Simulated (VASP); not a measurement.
# WS2 (R3m) in VASP: notebook

WS2 is run at these levels: PBE+D3(BJ); tasks: single point, relaxation of cell and atoms.

All numbers are computed with VASP 6.6.1; they aren't measurements. Logs are shortened: lines on timing, memory, paths and dates and some standing lists are left out, and cuts for length are marked.

### 1 The cell of the first run

It takes space group R3m (No. 160, trigonal). The conventional cell has a = 3.157 Å, b = 3.157 Å, c = 18.117 Å, α = 90.00°, β = 90.00°, γ = 120.00°. Within 3.2 Å of W (site symmetry 3m) lie 6 S at 2.41 Å and 6 W at 3.16 Å. Within 3.2 Å of S (site symmetry 3m) lie 3 W at 2.41 Å and 7 S at 3.15 to 3.16 Å. S (site symmetry 3m) has 3 W at 2.41 Å and 7 S at 3.15 to 3.16 Å within 3.2 Å.

### 2 Single point, PBE+D3(BJ)

Input file INCAR:

```
PREC = Accurate
ENCUT = 520
EDIFF = 1E-6
ISMEAR = 0
SIGMA = 0.02
LREAL = F
LASPH = T
NELM = 80
ALGO = Normal
ISIF = 2
LWAVE = F
LCHARG = F
GGA = PE
IVDW = 12
NBANDS = 20
```

Input file KPOINTS:

```
Automatic mesh
0
Gamma
  12 12 12
```

Input file POSCAR:

```
WS2
1.0
    1.5785298729      0.9113646470      6.0389207824
   -1.5785298729      0.9113646470      6.0389207824
    0.0000000000     -1.8227292940      6.0389207824
W S
1 2
Direct
   -0.0006559535     -0.0006559535     -0.0006559535
    0.7527897859      0.7527897859      0.7527897859
    0.5791661676      0.5791661676      0.5791661676
```

Potentials or basis: VASP PAW PBE potentials, release 64 (W_sv, S).

Started as:

```bash
cat potpaw_PBE.64/W_sv/POTCAR potpaw_PBE.64/S/POTCAR > POTCAR
mpirun -np 1 vasp_std > vasp.out
```

OUTCAR:

```text
PREC = Accurate
   ENCUT = 520
   EDIFF = 1E-6
   ISMEAR = 0
   LREAL = F
   LASPH = T
   NELM = 80
   ISIF = 2
   GGA = PE
   IVDW = 12
 IVDW          = 12

 ion  position               nearest neighbor table
   1  0.999  0.999  0.999-   2 2.41   2 2.41   2 2.41   3 2.41   3 2.41   3 2.41
   2  0.753  0.753  0.753-   1 2.41   1 2.41   1 2.41
   3  0.579  0.579  0.579-   1 2.41   1 2.41   1 2.41

  LATTYP: Found a trigonal (rhomboedric) cell.
 ALAT       =     6.3080033525
 COS(alpha) =     0.8747574865

  Lattice vectors:

 A1 = (   1.5785298729,   0.9113646470,   6.0389207824)
 A2 = (  -1.5785298729,   0.9113646470,   6.0389207824)
 A3 = (   0.0000000000,  -1.8227292940,   6.0389207824)

Analysis of symmetry for initial positions (statically):
=====================================================================
 Subroutine PRICEL returns:
 Original cell was already a primitive cell.

 Routine SETGRP: Setting up the symmetry group for a
 trigonal (rhombohedral) supercell.

 Subroutine GETGRP returns: Found  6 space group operations
 (whereof  6 operations were pure point group operations)
 out of a pool of 12 trial point group operations.

The static configuration has the point symmetry C_3v.

Analysis of symmetry for dynamics (positions and initial velocities):
=====================================================================
 Subroutine PRICEL returns:
 Original cell was already a primitive cell.

 Routine SETGRP: Setting up the symmetry group for a
 trigonal (rhombohedral) supercell.

 Subroutine GETGRP returns: Found  6 space group operations
 (whereof  6 operations were pure point group operations)
 out of a pool of 12 trial point group operations.

The dynamic configuration has the point symmetry C_3v.

 Subroutine INISYM returns: Found  6 space group operations
 (whereof  6 operations are pure point group operations),
 and found     1 'primitive' translations

----------------------------------------------------------------------------------------

                                     Primitive cell

  volume of cell :      52.1261

  direct lattice vectors                    reciprocal lattice vectors
     1.578529873  0.911364647  6.038920782     0.316750420  0.182875940  0.055197501
    -1.578529873  0.911364647  6.038920782    -0.316750420  0.182875940  0.055197501
     0.000000000 -1.822729294  6.038920782     0.000000000 -0.365751880  0.055197501

  length of vectors
     6.308003353  6.308003353  6.308003353     0.369893501  0.369893501  0.369893501

  position of ions in fractional coordinates (direct lattice)
     0.999344046  0.999344046  0.999344046
     0.752789786  0.752789786  0.752789786
     0.579166168  0.579166168  0.579166168

  ion indices of the primitive-cell ions
   primitive index   ion index
                 1           1
                 2           2
                 3           3

----------------------------------------------------------------------------------------

 KPOINTS: Automatic mesh

Automatic generation of k-mesh.
 Grid dimensions read from file:
 generate k-points for:   12   12   12

 Generating k-lattice:

  Cartesian coordinates                     Fractional coordinates (reciprocal lattice)
     0.026395868  0.015239662  0.004599792     0.083333333 -0.000000000  0.000000000
    -0.026395868  0.015239662  0.004599792    -0.000000000  0.083333333  0.000000000
     0.000000000 -0.030479323  0.004599792     0.000000000  0.000000000  0.083333333

  Length of vectors
     0.030824458  0.030824458  0.030824458

  Shift w.r.t. Gamma in fractional coordinates (k-lattice)
     0.000000000  0.000000000  0.000000000

 Subroutine IBZKPT returns following result:
 ===========================================

 Found    189 irreducible k-points:

 Following reciprocal coordinates:
            Coordinates               Weight
  0.000000  0.000000  0.000000      1.000000
  0.083333  0.000000 -0.000000      6.000000
  0.166667  0.000000  0.000000      6.000000
  0.250000  0.000000 -0.000000      6.000000
  0.333333  0.000000  0.000000      6.000000
  0.416667  0.000000 -0.000000      6.000000
[... 16 lines left out ...]
  0.500000  0.166667 -0.000000     12.000000
 -0.416667  0.166667 -0.000000     12.000000
 [... further k-points ...]
   k-points           NKPTS =    189   k-points in BZ     NKDIM =    189   number of bands    NBANDS=     20
   number of dos      NEDOS =    301   number of ions     NIONS =      3
   total plane-waves  NPLWV = 110592
   dimension x,y,z NGX =    48 NGY =   48 NGZ =   48
   dimension x,y,z NGXF=    96 NGYF=   96 NGZF=   96
   ions per type =               1   2
   NGX,Y,Z   is equivalent  to a cutoff of  12.65, 12.65, 12.65 a.u.
   NGXF,Y,Z  is equivalent  to a cutoff of  25.30, 25.30, 25.30 a.u.
 SYSTEM =  unknown system
   PREC   = accura    normal or accurate (medium, high low for compatibility)
   ISTART =      0    job   : 0-new  1-cont  2-samecut
   ICHARG =      2    charge: 1-file 2-atom 10-const
   ISPIN  =      1    spin polarized calculation?
   LNONCOLLINEAR =      F non collinear calculations
   LSORBIT =      F    spin-orbit coupling
   LASPH  =      T    aspherical Exc in radial PAW
   ENCUT  =  520.0 eV  38.22 Ry    6.18 a.u.  11.73 11.73 11.73*2*pi/ulx,y,z
   NELM   =     80;   NELMIN=  2; NELMDL= -5     # of ELM steps
   EDIFF  = 0.1E-05   stopping-criterion for ELM
   LREAL  =      F    real-space projection
   EDIFFG = 0.1E-04   stopping-criterion for IOM
   NSW    =      0    number of steps for IOM
   IBRION =     -1    ionic relax: 0-MD 1-quasi-New 2-CG
   NFREE  =      0    steps in history (QN), initial steepest desc. (CG)
   ISIF   =      2    stress and relaxation
   ISYM   =      2    0-nonsym 1-usesym 2-fastsym
   POTIM  = 0.5000    time-step for ionic-motion
   TEBEG  =    0.0;   TEEND  =   0.0 temperature during run
   PSTRESS=    0.0 pullay stress
   NELECT =      26.0000    total number of electrons
   NUPDOWN=      -1.0000    fix difference up-down
   EMIN   =  10.00;   EMAX   =-10.00  energy-range for DOS
   EFERMI =   0.00;   METHOD = LEGACY
   ISMEAR =     0;   SIGMA  =   0.02  broadening in eV -4-tet -1-fermi 0-gaus
   EFERMI_NEDOS =   21; number of points for ismear=-14 and -15
   IALGO  =     38    algorithm
   IMIX   =      4    mixing-type and parameters
     AMIX     =   0.40;   BMIX     =  1.00
     AMIX_MAG =   1.60;   BMIX_MAG =  1.00
  volume/ion in A,a.u.               =      17.38       117.25
  Fermi-wavevector in a.u.,A,eV,Ry     =   1.298317  2.453463 22.934350  1.685627
  Thomas-Fermi vector in A             =   2.429653
   LORBIT       =      0    0 simple, 1 ext, 2 COOP (PROOUT), +10 PAW based schemes
   GGA     = PE    functional components
   LHFCALC =     F    Hartree Fock is set to
   AEXX    =    0.0000 exact exchange contribution
   IVDW    =    12    specifies the selected vdW correction
   LEPSILON=     F    determine dielectric tensor
   LRPA    =     F    only Hartree local field effects (RPA)
 non-spin polarized calculation
 Gauss-broadening in eV      SIGMA  =   0.02
  energy-cutoff  :      520.00
  volume of cell :       52.13
 maximum number of plane-waves:      1421
   NGX = 23   NGY = 23   NGZ = 23

 number of electron      25.9999999 magnetization

 Free energy of the ion-electron system (eV)
  ---------------------------------------------------
  ext. energy  EPLUGINS =         0.00000000
  ---------------------------------------------------
  free energy    TOTEN  =       -23.58800048 eV

  energy without entropy =      -23.58800048  energy(sigma->0) =      -23.58800048

 E-fermi :   7.9602     XC(G=0): -11.1023

 val. band max:        7.8298893397   @ k =   0.5000   0.5000   0.5000
 cond. band min:       8.7619291256   @ k =  -0.1667   0.1667   0.0000
 fundamental gap:      0.9320397859
 Fermi energy:         7.9602048077

 k-point     1 :       0.0000    0.0000    0.0000
  band No.  band energies     occupation
      1     -66.8743      2.00000
      2     -31.1328      2.00000
      3     -30.9547      2.00000
      4     -30.9547      2.00000
      5      -7.9177      2.00000
      6      -5.8597      2.00000
[... 12 lines left out ...]
     19      15.5181      0.00000
     20      16.6738      0.00000

 k-point     2 :       0.0833    0.0000   -0.0000
  band No.  band energies     occupation
      1     -66.8731      2.00000
      2     -31.1283      2.00000
      3     -30.9795      2.00000
      4     -30.9604      2.00000
      5      -7.7979      2.00000
      6      -5.8269      2.00000
[... 12 lines left out ...]
     19      15.9821      0.00000
     20      16.6135      0.00000

 k-point     3 :       0.1667    0.0000    0.0000
  band No.  band energies     occupation
      1     -66.8696      2.00000
      2     -31.1161      2.00000
      3     -31.0468      2.00000
      4     -30.9761      2.00000
      5      -7.4555      2.00000
      6      -5.7329      2.00000
[... 12 lines left out ...]
     19      16.2102      0.00000
     20      16.8723      0.00000

 k-point     4 :       0.2500    0.0000   -0.0000
  band No.  band energies     occupation
      1     -66.8649      2.00000
      2     -31.1375      2.00000
      3     -31.0993      2.00000
      4     -30.9975      2.00000
      5      -6.9419      2.00000
      6      -5.5928      2.00000
[... 12 lines left out ...]
     19      15.9507      0.00000
     20      16.6124      0.00000

 k-point     5 :       0.3333    0.0000    0.0000
  band No.  band energies     occupation
      1     -66.8603      2.00000
      2     -31.2268      2.00000
      3     -31.0825      2.00000
      4     -31.0187      2.00000
      5      -6.3515      2.00000
      6      -5.4372      2.00000
[... 12 lines left out ...]
     19      15.2252      0.00000
     20      15.5766      0.00000
[... 353 lines left out ...]
      6      -5.5666      2.00000
[... 12 lines left out ...]
     19      16.0857      0.00000
     20      16.7086      0.00000

 k-point    22 :       0.4167    0.1667    0.0000
  band No.  band energies     occupation
      1     -66.8585      2.00000
      2     -31.2266      2.00000
      3     -31.0764      2.00000
      4     -31.0601      2.00000
      5      -6.0856      2.00000
      6      -5.4081      2.00000
[... 12 lines left out ...]
     19      15.8262      0.00000
     20      16.2944      0.00000

 k-point    23 :       0.5000    0.1667   -0.0000
  band No.  band energies     occupation
      1     -66.8556      2.00000
      2     -31.2698      2.00000
      3     -31.0866      2.00000
      4     -31.0657      2.00000
      5      -5.6350      2.00000
      6      -5.2708      2.00000
[... 12 lines left out ...]
     19      15.7330      0.00000
     20      16.1414      0.00000

 k-point    24 :      -0.4167    0.1667   -0.0000
  band No.  band energies     occupation
      1     -66.8545      2.00000
      2     -31.2854      2.00000
      3     -31.0964      2.00000
      4     -31.0618      2.00000
      5      -5.4594      2.00000
      6      -5.2102      2.00000
[... 12 lines left out ...]
     19      15.9486      0.00000
     20      16.0793      0.00000

 [... further k-points ...]

------------------------ aborting loop because EDIFF is reached ----------------------------------------

 Edisp (eV)   -1.31058

 E8    (eV) :    -0.5509

  FORCE on cell =-STRESS in cart. coord.  units (eV):
  Direction    XX          YY          ZZ          XY          YZ          ZX
  --------------------------------------------------------------------------------------
  -------------------------------------------------------------------------------------
  Total      -0.00119    -0.00119    -0.00759     0.00000     0.00000     0.00000
  in kB      -0.03644    -0.03644    -0.23326     0.00000     0.00000     0.00000
  external pressure =       -0.10 kB  Pullay stress =        0.00 kB

 VOLUME and BASIS-vectors are now :
 -----------------------------------------------------------------------------
  energy-cutoff  :      520.00
  volume of cell :       52.13
      direct lattice vectors                 reciprocal lattice vectors
     1.578529873  0.911364647  6.038920782     0.316750420  0.182875940  0.055197501
    -1.578529873  0.911364647  6.038920782    -0.316750420  0.182875940  0.055197501
     0.000000000 -1.822729294  6.038920782     0.000000000 -0.365751880  0.055197501

 POSITION                                       TOTAL-FORCE (eV/Angst)
 -----------------------------------------------------------------------------------
      0.00000      0.00000     18.10488         0.000000     -0.000000      0.001114
      0.00000      0.00000     13.63811         0.000000     -0.000000      0.000282
      0.00000      0.00000     10.49262         0.000000      0.000000     -0.001396
 -----------------------------------------------------------------------------------
    total drift:                               -0.000000      0.000000     -0.000179

  FREE ENERGIE OF THE ION-ELECTRON SYSTEM (eV)
  ---------------------------------------------------
  free  energy   TOTEN  =       -24.8985757183 eV

  energy  without entropy=      -24.8985757183  energy(sigma->0) =      -24.89857572
```

It took 4.8 min on 1 thread of Intel Xeon 6975P-C (Granite Rapids), shared host; peak memory 0.44 GiB.

What came out:

```yaml
Free_energy: -24.8986 eV
Pressure: 0.0 GPa
Band_gap_on_the_k_mesh: 0.93 eV (least direct gap 1.92 eV)
Dispersion_energy_per_atom: -0.437 eV
```

Levels at points of the mesh, in eV from the valence-band top:
```
           k point  band 11  band 12  band 13  band 14  band 15  band 16
(0.00, 0.00, 0.00)    -2.33    -1.43    -1.34     2.13     2.13     2.44
(0.50, 0.00, 0.00)    -2.63    -1.84    -1.79     2.27     2.52     3.60
(0.50, 0.50, 0.00)    -3.32    -2.11    -1.62     2.22     2.69     3.14
(0.50, 0.50, 0.50)    -2.28    -2.28     0.00     2.21     2.21     2.30
```

Caveat: spin-orbit coupling is left out, which moves the levels of the heavy elements. A k mesh can miss the band edges.

### 3 Relaxation of cell and atoms, PBE+D3(BJ)

This run uses another cell than the first one, of 17.42 Å³/atom.

Input file INCAR:

```
  PREC = Accurate
  ENCUT = 600
  EDIFF = 1E-6
  ISMEAR = 0
  SIGMA = 0.02
  LREAL = False
  LASPH = True
  NELM = 60
  ALGO = Normal
  ISIF = 3
  LWAVE = False
  LCHARG = False
  GGA = PE
  IVDW = 12
  IBRION = 2
  NSW = 100
  EDIFFG = -0.005
```

Input file KPOINTS:

```
regular mesh
0
Gamma
  12 12 12
```

Input file POSCAR:

```
WS2
1.0
    1.5785185901      0.9113581329      6.0539924565
   -1.5785185901      0.9113581329      6.0539924565
    0.0000000000     -1.8227162658      6.0539924565
W S
1 2
Direct
   -0.0006376611     -0.0006376611     -0.0006376611
    0.7526601181      0.7526601181      0.7526601181
    0.5792775430      0.5792775430      0.5792775430
```

Potentials or basis: VASP PAW PBE potentials, release 64 (W_sv, S).

Started as:

```bash
cat potpaw_PBE.64/W_sv/POTCAR potpaw_PBE.64/S/POTCAR > POTCAR
mpirun -np 1 vasp_std > vasp.out
```

OUTCAR:

```text
PREC = Accurate
   ENCUT = 600
   EDIFF = 1E-6
   ISMEAR = 0
   LREAL = False
   LASPH = True
   NELM = 60
   ISIF = 3
   GGA = PE
   IVDW = 12
   IBRION = 2
   NSW = 100
   EDIFFG = -0.005
 IVDW          = 12

 ion  position               nearest neighbor table
   1  0.999  0.999  0.999-   2 2.41   2 2.41   2 2.41   3 2.41   3 2.41   3 2.41
   2  0.753  0.753  0.753-   1 2.41   1 2.41   1 2.41
   3  0.579  0.579  0.579-   1 2.41   1 2.41   1 2.41

  LATTYP: Found a trigonal (rhomboedric) cell.
 ALAT       =     6.3224298532
 COS(alpha) =     0.8753301726

  Lattice vectors:

 A1 = (   1.5785185901,   0.9113581329,   6.0539924565)
 A2 = (  -1.5785185901,   0.9113581329,   6.0539924565)
 A3 = (   0.0000000000,  -1.8227162658,   6.0539924565)

Analysis of symmetry for initial positions (statically):
=====================================================================
[... 180 lines left out ...]
 Edisp (eV)   -1.30704

 E8    (eV) :    -0.5494
[... 278 lines left out ...]
--------------------------------------- Ionic step        8  -------------------------------------------

 number of electron      26.0000000 magnetization

 Free energy of the ion-electron system (eV)
  ---------------------------------------------------
  ext. energy  EPLUGINS =         0.00000000
  ---------------------------------------------------
  free energy    TOTEN  =       -23.59129224 eV

  energy without entropy =      -23.59129224  energy(sigma->0) =      -23.59129224

 E-fermi :   7.9676     XC(G=0): -11.0900

 val. band max:        7.8003160617   @ k =   0.5000   0.5000   0.5000
 cond. band min:       8.7406527572   @ k =  -0.1667   0.1667   0.0000
 fundamental gap:      0.9403366955
 Fermi energy:         7.9676290254

 k-point     1 :       0.0000    0.0000    0.0000
  band No.  band energies     occupation
      1     -66.8967      2.00000
      2     -31.1550      2.00000
      3     -30.9771      2.00000
      4     -30.9771      2.00000
      5      -7.9351      2.00000
      6      -5.8855      2.00000
[... 457 lines left out ...]
      4     -31.0840      2.00000
      5      -5.4790      2.00000
      6      -5.2318      2.00000
[... 9 lines left out ...]
     16      10.7508      0.00000
     17      12.0475      0.00000

 [... further k-points ...]

------------------------ aborting loop because EDIFF is reached ----------------------------------------

 Edisp (eV)   -1.30813

 E8    (eV) :    -0.5499
[... 26 lines left out ...]
  FREE ENERGIE OF THE ION-ELECTRON SYSTEM (eV)
  ---------------------------------------------------
  free  energy   TOTEN  =       -24.8994232997 eV

  energy  without entropy=      -24.8994232997  energy(sigma->0) =      -24.89942330

 reached required accuracy - stopping structural energy minimisation
```

OSZICAR:

```text
N       E                     dE             d eps       ncg     rms          rms(c)
DAV:   1     0.210426520906E+03    0.21043E+03   -0.14474E+04  6426   0.169E+03
DAV:   2    -0.146804406968E+02   -0.22511E+03   -0.22115E+03  7839   0.403E+02
DAV:   3    -0.247759264403E+02   -0.10095E+02   -0.10037E+02  8356   0.778E+01
DAV:   4    -0.249313350046E+02   -0.15541E+00   -0.15513E+00  8268   0.101E+01
[... 48 lines left out ...]
       N       E                     dE             d eps       ncg     rms          rms(c)
DAV:   1    -0.235913064296E+02    0.19375E-03   -0.54060E-04  6426   0.239E-01    0.344E-02
DAV:   2    -0.235912954600E+02    0.10970E-04   -0.51608E-05  7726   0.559E-02    0.134E-02
DAV:   3    -0.235912925003E+02    0.29597E-05   -0.72807E-06  7382   0.226E-02    0.599E-03
DAV:   4    -0.235912922373E+02    0.26298E-06   -0.94634E-07  3800   0.685E-03
   8 F= -.24899423E+02 E0= -.24899423E+02  d E =-.746121E-05
```

CONTCAR:

```text
WS2
   1.00000000000000
     1.5785306596076714    0.9113651012335028    6.0491670394803991
    -1.5785306596076714    0.9113651012335028    6.0491670394803991
     0.0000000000000000   -1.8227302024670056    6.0491670394803991
  W               S
     1     2
Direct
     0.9993435909272501    0.9993435909272501    0.9993435909272501
     0.7526456942920617    0.7526456942920617    0.7526456942920617
     0.5793107147806941    0.5793107147806941    0.5793107147806941

  0.00000000E+00  0.00000000E+00  0.00000000E+00
  0.00000000E+00  0.00000000E+00  0.00000000E+00
  0.00000000E+00  0.00000000E+00  0.00000000E+00
```

Run time: 23 min. Hardware: 1 thread of Intel Xeon 6975P-C (Granite Rapids), shared host; peak memory 0.54 GiB.

Results:

| Item | Value |
| --- | --- |
| Free energy | -24.8994 eV |
| Relaxed volume | 17.40 Å³/atom |
| Relaxed cell | a = 6.318 Å, b = 6.318 Å, c = 6.318 Å, α = 28.94°, β = 28.94°, γ = 28.94° |
| Space group after relaxing (to 0.1 Å) | R3m (No. 160) |
| Energy gained by relaxing | 0.0 meV/atom |
| Ionic steps | 8 |
| Pressure after relaxing | 0.0 GPa |
| Largest force after relaxing | 0.005 eV/Å |
| Band gap on the k mesh | 0.94 eV (least direct gap 1.92 eV) |
| Dispersion energy per atom | -0.436 eV |

Forces on the atoms (eV/Å):
```
W    0.000  0.000  0.001
S    0.000  0.000  0.004
S    0.000  0.000 -0.005
```

Final structure:
```yaml
crystal:
  lattice:
    - [1.57853, 0.91137, 6.04917]
    - [-1.57853, 0.91137, 6.04917]
    - [0.00000, -1.82273, 6.04917]
  atoms:
    - { symbol: W, position: [0.99934, 0.99934, 0.99934] }
    - { symbol: S, position: [0.75265, 0.75265, 0.75265] }
    - { symbol: S, position: [0.57931, 0.57931, 0.57931] }
```

Caveat: spin-orbit coupling is left out, which moves the levels of the heavy elements.
